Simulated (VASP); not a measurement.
# Al2O3 (P-6m2) in VASP: single point with revPBE+D3(BJ)

Aim: the single point of Al2O3 with revPBE+D3(BJ).

All numbers are computed with VASP 6.6.1; they aren't measurements. Logs are shortened: lines on timing, memory, paths and dates and some standing lists are left out, and cuts for length are marked.

**1. The cell of the first run**

The structure is hexagonal, space group P-6m2 (No. 187). The conventional cell has a = 2.895 Å, b = 2.895 Å, c = 7.120 Å, α = 90.00°, β = 90.00°, γ = 120.00°. Within 2.5 Å of Al (site symmetry 3m) lie 6 O at 1.87 to 2.18 Å. O (site symmetry 3m) has 3 Al at 1.87 Å within 2.5 Å. Within 2.9 Å of O (site symmetry -6m2) lie 6 Al at 2.18 Å and 12 O at 2.80 to 2.90 Å.

**2. Single point, revPBE+D3(BJ)**

Input file INCAR:

```
ALGO = Normal
EDIFF = 1E-6
ENCUT = 600
GGA = RE
GGA_COMPAT = False
ISIF = 2
ISMEAR = 0
IVDW = 12
LASPH = True
LCHARG = False
LREAL = False
LWAVE = False
NBANDS = 20
NELM = 120
PREC = Accurate
SIGMA = 0.05
```

Input file KPOINTS:

```
k-points
0
Gamma
  9 9 4
```

Input file POSCAR:

```
Al2O3
1.0
    2.8950707084      0.0000000000      0.0000000000
   -1.4475353542      2.5072047792      0.0000000000
    0.0000000000      0.0000000000      7.1198939143
Al O
2 3
Direct
    0.0000000000      0.0000000000      0.1965477898
    0.0000000000      0.0000000000      0.8034522102
    0.3333333333      0.6666666667      0.3147808580
    0.6666666667      0.3333333333      0.0000000000
    0.3333333333      0.6666666667      0.6852191420
```

Potentials or basis: VASP PAW PBE potentials, release 64 (Al, O).

The run is started by

```sh
$ cat potpaw_PBE.64/Al/POTCAR potpaw_PBE.64/O/POTCAR > POTCAR
$ mpirun -np 1 vasp_std > vasp.out
```

OUTCAR:

```text
EDIFF = 1E-6
   ENCUT = 600
   GGA = RE
   ISIF = 2
   ISMEAR = 0
   IVDW = 12
   LASPH = True
   LREAL = False
   NELM = 120
   PREC = Accurate
 IVDW          = 12

 ion  position               nearest neighbor table
   1  0.000  0.000  0.197-   3 1.87   3 1.87   3 1.87   4 2.18   4 2.18   4 2.18   2 2.80
   2  0.000  0.000  0.803-   5 1.87   5 1.87   5 1.87   4 2.18   4 2.18   4 2.18   1 2.80
   3  0.333  0.667  0.315-   1 1.87   1 1.87   1 1.87
   4  0.667  0.333  0.000-   1 2.18   2 2.18   1 2.18   2 2.18   1 2.18   2 2.18
   5  0.333  0.667  0.685-   2 1.87   2 1.87   2 1.87

  LATTYP: Found a hexagonal cell.
 ALAT       =     2.8950707084
 C/A-ratio  =     2.4593160691

  Lattice vectors:

 A1 = (   2.8950707084,   0.0000000000,   0.0000000000)
 A2 = (  -1.4475353542,   2.5072047792,   0.0000000000)
 A3 = (   0.0000000000,   0.0000000000,   7.1198939143)

Analysis of symmetry for initial positions (statically):
=====================================================================
 Subroutine PRICEL returns:
 Original cell was already a primitive cell.

 Routine SETGRP: Setting up the symmetry group for a
 hexagonal supercell.

 Subroutine GETGRP returns: Found 12 space group operations
 (whereof 12 operations were pure point group operations)
 out of a pool of 24 trial point group operations.

The static configuration has the point symmetry D_3h.

Analysis of symmetry for dynamics (positions and initial velocities):
=====================================================================
 Subroutine PRICEL returns:
 Original cell was already a primitive cell.

 Routine SETGRP: Setting up the symmetry group for a
 hexagonal supercell.

 Subroutine GETGRP returns: Found 12 space group operations
 (whereof 12 operations were pure point group operations)
 out of a pool of 24 trial point group operations.

The dynamic configuration has the point symmetry D_3h.

 Subroutine INISYM returns: Found 12 space group operations
 (whereof 12 operations are pure point group operations),
 and found     1 'primitive' translations

----------------------------------------------------------------------------------------

                                     Primitive cell

  volume of cell :      51.6800

  direct lattice vectors                    reciprocal lattice vectors
     2.895070708  0.000000000  0.000000000     0.345414707  0.199425274  0.000000000
    -1.447535354  2.507204779  0.000000000     0.000000000  0.398850548  0.000000000
     0.000000000  0.000000000  7.119893914     0.000000000  0.000000000  0.140451531

  length of vectors
     2.895070708  2.895070708  7.119893914     0.398850548  0.398850548  0.140451531

  position of ions in fractional coordinates (direct lattice)
     0.000000000  0.000000000  0.196547790
     0.000000000  0.000000000  0.803452210
     0.333333333  0.666666667  0.314780858
     0.666666667  0.333333333  0.000000000
     0.333333333  0.666666667  0.685219142

  ion indices of the primitive-cell ions
   primitive index   ion index
                 1           1
                 2           2
                 3           3
                 4           4
                 5           5

----------------------------------------------------------------------------------------

 KPOINTS: k-points

Automatic generation of k-mesh.
 Grid dimensions read from file:
 generate k-points for:    9    9    4

 Generating k-lattice:

  Cartesian coordinates                     Fractional coordinates (reciprocal lattice)
     0.038379412  0.022158364  0.000000000     0.111111111  0.000000000  0.000000000
     0.000000000  0.044316728  0.000000000     0.000000000  0.111111111  0.000000000
     0.000000000  0.000000000  0.035112883     0.000000000  0.000000000  0.250000000

  Length of vectors
     0.044316728  0.044316728  0.035112883

  Shift w.r.t. Gamma in fractional coordinates (k-lattice)
     0.000000000  0.000000000  0.000000000

 Subroutine IBZKPT returns following result:
 ===========================================

 Found     36 irreducible k-points:

 Following reciprocal coordinates:
            Coordinates               Weight
  0.000000  0.000000  0.000000      1.000000
  0.111111  0.000000  0.000000      6.000000
  0.222222  0.000000  0.000000      6.000000
  0.333333 -0.000000  0.000000      6.000000
  0.444444  0.000000  0.000000      6.000000
  0.111111  0.111111  0.000000      6.000000
[... 16 lines left out ...]
  0.333333  0.222222  0.250000     24.000000
  0.333333  0.333333  0.250000      4.000000
 [... further k-points ...]
   k-points           NKPTS =     36   k-points in BZ     NKDIM =     36   number of bands    NBANDS=     20
   number of dos      NEDOS =    301   number of ions     NIONS =      5
   total plane-waves  NPLWV =  34560
   dimension x,y,z NGX =    24 NGY =   24 NGZ =   60
   dimension x,y,z NGXF=    48 NGYF=   48 NGZF=  120
   ions per type =               2   3
   NGX,Y,Z   is equivalent  to a cutoff of  13.78, 13.78, 14.01 a.u.
   NGXF,Y,Z  is equivalent  to a cutoff of  27.56, 27.56, 28.02 a.u.
 SYSTEM =  unknown system
   PREC   = accura    normal or accurate (medium, high low for compatibility)
   ISTART =      0    job   : 0-new  1-cont  2-samecut
   ICHARG =      2    charge: 1-file 2-atom 10-const
   ISPIN  =      1    spin polarized calculation?
   LNONCOLLINEAR =      F non collinear calculations
   LSORBIT =      F    spin-orbit coupling
   LASPH  =      T    aspherical Exc in radial PAW
   ENCUT  =  600.0 eV  44.10 Ry    6.64 a.u.   5.78  5.78 14.22*2*pi/ulx,y,z
   NELM   =    120;   NELMIN=  2; NELMDL= -5     # of ELM steps
   EDIFF  = 0.1E-05   stopping-criterion for ELM
   LREAL  =      F    real-space projection
   EDIFFG = 0.1E-04   stopping-criterion for IOM
   NSW    =      0    number of steps for IOM
   IBRION =     -1    ionic relax: 0-MD 1-quasi-New 2-CG
   NFREE  =      0    steps in history (QN), initial steepest desc. (CG)
   ISIF   =      2    stress and relaxation
   ISYM   =      2    0-nonsym 1-usesym 2-fastsym
   POTIM  = 0.5000    time-step for ionic-motion
   TEBEG  =    0.0;   TEEND  =   0.0 temperature during run
   PSTRESS=    0.0 pullay stress
   NELECT =      24.0000    total number of electrons
   NUPDOWN=      -1.0000    fix difference up-down
   EMIN   =  10.00;   EMAX   =-10.00  energy-range for DOS
   EFERMI =   0.00;   METHOD = LEGACY
   ISMEAR =     0;   SIGMA  =   0.05  broadening in eV -4-tet -1-fermi 0-gaus
   EFERMI_NEDOS =   21; number of points for ismear=-14 and -15
   IALGO  =     38    algorithm
   IMIX   =      4    mixing-type and parameters
     AMIX     =   0.40;   BMIX     =  1.00
     AMIX_MAG =   1.60;   BMIX_MAG =  1.00
  volume/ion in A,a.u.               =      10.34        69.75
  Fermi-wavevector in a.u.,A,eV,Ry     =   1.267762  2.395723 21.867564  1.607221
  Thomas-Fermi vector in A             =   2.400893
   LORBIT       =      0    0 simple, 1 ext, 2 COOP (PROOUT), +10 PAW based schemes
   GGA     = RE    functional components
   LHFCALC =     F    Hartree Fock is set to
   AEXX    =    0.0000 exact exchange contribution
   IVDW    =    12    specifies the selected vdW correction
   LEPSILON=     F    determine dielectric tensor
   LRPA    =     F    only Hartree local field effects (RPA)
 non-spin polarized calculation
 Gauss-broadening in eV      SIGMA  =   0.05
  energy-cutoff  :      600.00
  volume of cell :       51.68
 maximum number of plane-waves:      1738
 NGX is ok and might be reduce to    24

 number of electron      23.9999994 magnetization

 Free energy of the ion-electron system (eV)
  ---------------------------------------------------
  ext. energy  EPLUGINS =         0.00000000
  ---------------------------------------------------
  free energy    TOTEN  =       -34.29481388 eV

  energy without entropy =      -34.29481388  energy(sigma->0) =      -34.29481388

 E-fermi :   4.6265     XC(G=0): -10.3713

 val. band max:        4.3797448355   @ k =   0.3333   0.3333   0.5000
 cond. band min:       7.7062480496   @ k =   0.0000   0.0000   0.0000
 fundamental gap:      3.3265032141
 Fermi energy:         4.6265195878

 k-point     1 :       0.0000    0.0000    0.0000
  band No.  band energies     occupation
      1     -14.9950      2.00000
      2     -13.0734      2.00000
      3     -12.7433      2.00000
      4      -1.5223      2.00000
      5       1.3311      2.00000
      6       2.2615      2.00000
[... 12 lines left out ...]
     19      18.1353      0.00000
     20      18.9841      0.00000

 k-point     2 :       0.1111    0.0000    0.0000
  band No.  band energies     occupation
      1     -14.8606      2.00000
      2     -12.9663      2.00000
      3     -12.6737      2.00000
      4      -1.4320      2.00000
      5       0.9341      2.00000
      6       2.1259      2.00000
[... 12 lines left out ...]
     19      18.2174      0.00000
     20      18.4056      0.00000

 k-point     3 :       0.2222    0.0000    0.0000
  band No.  band energies     occupation
      1     -14.4931      2.00000
      2     -12.6808      2.00000
      3     -12.4974      2.00000
      4      -1.2438      2.00000
      5      -0.2714      2.00000
      6       1.5751      2.00000
[... 12 lines left out ...]
     19      17.7842      0.00000
     20      18.7157      0.00000

 k-point     4 :       0.3333   -0.0000    0.0000
  band No.  band energies     occupation
      1     -14.0113      2.00000
      2     -12.3268      2.00000
      3     -12.3049      2.00000
      4      -1.5505      2.00000
      5      -1.2098      2.00000
      6       0.5033      2.00000
[... 429 lines left out ...]
 k-point    23 :       0.3333    0.2222    0.2500
  band No.  band energies     occupation
      1     -13.4971      2.00000
      2     -12.1314      2.00000
      3     -11.9675      2.00000
      4      -1.9504      2.00000
      5      -1.0929      2.00000
      6      -0.2676      2.00000
[... 12 lines left out ...]
     19      16.9840      0.00000
     20      18.3180      0.00000

 k-point    24 :       0.3333    0.3333    0.2500
  band No.  band energies     occupation
      1     -13.4004      2.00000
      2     -12.0790      2.00000
      3     -11.9157      2.00000
      4      -1.7919      2.00000
      5      -0.8853      2.00000
      6      -0.7349      2.00000
[... 12 lines left out ...]
     19      16.9945      0.00000
     20      18.5559      0.00000

 [... further k-points ...]

------------------------ aborting loop because EDIFF is reached ----------------------------------------

 Edisp (eV)   -1.91246

 E8    (eV) :    -1.2460

  FORCE on cell =-STRESS in cart. coord.  units (eV):
  Direction    XX          YY          ZZ          XY          YZ          ZX
  --------------------------------------------------------------------------------------
  -------------------------------------------------------------------------------------
  Total      -4.55716    -4.55716    -4.44331     0.00000     0.00000     0.00000
  in kB    -141.28050  -141.28050  -137.75108     0.00000     0.00000     0.00000
  external pressure =     -140.10 kB  Pullay stress =        0.00 kB

 VOLUME and BASIS-vectors are now :
 -----------------------------------------------------------------------------
  energy-cutoff  :      600.00
  volume of cell :       51.68
      direct lattice vectors                 reciprocal lattice vectors
     2.895070708  0.000000000  0.000000000     0.345414707  0.199425274  0.000000000
    -1.447535354  2.507204779  0.000000000     0.000000000  0.398850548  0.000000000
     0.000000000  0.000000000  7.119893914     0.000000000  0.000000000  0.140451531

 POSITION                                       TOTAL-FORCE (eV/Angst)
 -----------------------------------------------------------------------------------
      0.00000      0.00000      1.39940        -0.000000     -0.000000      2.412449
      0.00000      0.00000      5.72049        -0.000000      0.000000     -2.412449
     -0.00000      1.67147      2.24121         0.000000     -0.000000     -2.989090
      1.44754      0.83573      0.00000        -0.000000      0.000000      0.000000
     -0.00000      1.67147      4.87869         0.000000      0.000000      2.989090
 -----------------------------------------------------------------------------------
    total drift:                                0.000000     -0.000000      0.000000

  FREE ENERGIE OF THE ION-ELECTRON SYSTEM (eV)
  ---------------------------------------------------
  free  energy   TOTEN  =       -36.2072787939 eV

  energy  without entropy=      -36.2072787939  energy(sigma->0) =      -36.20727879
```

Run time: 28 s. Hardware: 1 thread of Intel Xeon 8481C, shared host; peak memory 0.2 GiB.

What came out:

| Item | Value |
| --- | --- |
| Free energy | -36.2073 eV |
| Pressure | -14.0 GPa |
| Largest force | 2.989 eV/Å |
| Band gap on the k mesh | 3.33 eV (least direct gap 3.36 eV) |
| Dispersion energy per atom | -0.382 eV |

Forces in eV/Å, atoms in the order of the input:
```
Al   0.000  0.000  2.412
Al   0.000  0.000 -2.412
O    0.000  0.000 -2.989
O    0.000  0.000  0.000
O    0.000  0.000  2.989
```

Caveat: the cell stands under tension; the PAW data sets were made with another functional, which shifts forces and pressure a little. A k mesh can miss the band edges.
